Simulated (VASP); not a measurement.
Set up this calculation in VASP 6.6.1, as the native input.

```
Task                   : single point
Functional             : PBE
Potentials or basis    : VASP PAW PBE potentials, release 64 (Si, N, Ti_sv)
Cutoff                 : 520 eV
k mesh                 : 1 × 1 × 1
Occupations            : fermi-dirac, width 0.01 eV
Spin                   : no spin polarisation
Dipole correction      : no
Further INCAR settings : ALGO = Normal; EDIFF = 1e-06; NBANDS = 90
```

The structure of TiSi12N16 (a cell with a defect) lies in POSCAR:

```
TiSi12N16
1.0
    7.6633883300      0.0000000000      0.0000000000
   -3.8316941700      6.6366889800      0.0000000000
    0.0000000000      0.0000000000      5.8522780000
Si N Ti
12 16 1
Direct
    0.2261725916      0.8184010154      0.3769981535
    0.4009656561      0.2225335562      0.1281430923
    0.8208438785      0.5961899091      0.1281330108
    0.1787449107      0.4056536336      0.3769998623
    0.5914955886      0.7709713406      0.3769962739
    0.7746173624      0.1763177397      0.1281384787
    0.2229988561      0.8203712750      0.8705075186
    0.4061182407      0.2257170713      0.6216613428
    0.8188639664      0.5910251349      0.6216519448
    0.1767829776      0.4005195977      0.8705179419
    0.5966484017      0.7741485273      0.8705104235
    0.7714389815      0.1782800134      0.6216587797
    0.3321394666      0.6650120283      0.3713002014
    0.6654739255      0.3316747262      0.1269468060
    0.9637699823      0.6662059972      0.3755168500
    0.2792536324      0.9575247566      0.1251616892
    0.6775356480      0.7178883950      0.1251620309
    0.3309468533      0.2954482282      0.3755241976
    0.0396231124      0.3196111806      0.1251632270
    0.7017262851      0.0333808019      0.3755187296
    0.3321448679      0.6650147405      0.8717007292
    0.6654745617      0.3316715619      0.6273357144
    0.9579930102      0.6770627663      0.8734783276
    0.2959162832      0.9633100209      0.6231322230
    0.6666426434      0.7012100483      0.6231262425
    0.3200629647      0.2787881134      0.8734913140
    0.0338440103      0.3305033589      0.6231385454
    0.7183522893      0.0391556695      0.8734885800
   -0.0011970787     -0.0016639321     -0.0006819567
```

The input as run:

INCAR

```
SYSTEM = TiSi12N16
PREC     = Accurate       ! precision mode
ENCUT    = 520            ! plane-wave cutoff, eV
EDIFF    = 1E-6           ! SCF threshold, eV
ISMEAR   = -1             ! smearing method
SIGMA    = 0.01           ! smearing width, eV
LREAL    = .FALSE.        ! projectors in reciprocal space
LASPH    = .TRUE.         ! aspherical terms in the spheres
NELM     = 120            ! most SCF steps
ALGO     = Normal         ! electronic algorithm
ISIF     = 2              ! what is computed and relaxed
LWAVE    = .FALSE.        ! write WAVECAR
LCHARG   = .FALSE.        ! write CHGCAR
GGA      = PE             ! functional
NBANDS   = 90             ! bands
GGA_COMPAT= .FALSE.
```

KPOINTS

```
regular mesh
0
G
  1 1 1
  0 0 0
```

Potentials or basis: VASP PAW PBE potentials, release 64 (Si, N, Ti_sv).

Run with:

```bash
$ cat potpaw_PBE.64/Si/POTCAR potpaw_PBE.64/N/POTCAR potpaw_PBE.64/Ti_sv/POTCAR > POTCAR
$ mpirun -np 1 vasp_gam > vasp.out
```

It gave:

```
Pressure      : 3.8 GPa
Largest force : 0.010 eV/Å
```

Caveat: the k points lie up to 1.07 Å⁻¹ apart, too coarse for converged energies, forces and pressures.

Run time: 86 s on 1 thread of Intel(R) Xeon(R) Platinum 8375C CPU @ 2.90GHz (Ice Lake), on a shared host, peak memory 0.4 GiB.
